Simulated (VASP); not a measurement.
A run of VASP 6.6.1 is set up as follows.

File INCAR:

```
SYSTEM = Ag
ALGO     = Normal         ! electronic algorithm
EDIFF    = 1E-6           ! SCF threshold, eV
ENCUT    = 520            ! plane-wave cutoff, eV
GGA      = PE             ! functional
ISIF     = 2              ! what is computed and relaxed
ISMEAR   = 0              ! smearing method
LASPH    = .True.         ! aspherical terms in the spheres
LCHARG   = .False.        ! write CHGCAR
LREAL    = .False.        ! projectors in reciprocal space
LWAVE    = .False.        ! write WAVECAR
NBANDS   = 12             ! bands
NELM     = 100            ! most SCF steps
PREC     = Accurate       ! precision mode
SIGMA    = 0.15           ! smearing width, eV
```

KPOINTS

```
k-points
0
Gamma
  20 20 20
  0 0 0
```

The input POSCAR:

```
Ag
1.0
    0.0000000000      2.1043930000      2.1043930000
    2.1043930000      0.0000000000      2.1043930000
    2.1043930000      2.1043930000      0.0000000000
Ag
1
Direct
    0.0000000000      0.0000000000      0.0000000000
```

Potentials or basis: VASP PAW PBE potentials, release 64 (Ag).

Run with:

```console
$ cat potpaw_PBE.64/Ag/POTCAR > POTCAR
$ mpirun -np 1 vasp_std > vasp.out
```

Problem. What does it give for the pressure?

Solution. -3.6 GPa.

Problem. Estimate the band gap on the k mesh.

Solution. Zero (an odd number of electrons rules out a gap without spin polarisation).

Caveat: the cell differs from its parent crystal (strain +0.030 along x and y, +0.030 along z); the cell stands under tension.

Run time: the PBE single point behind this needed 26 s of wall time on one MPI rank of Intel Xeon Platinum 8488C (Sapphire Rapids). The host was shared with other jobs, which can slow a run.
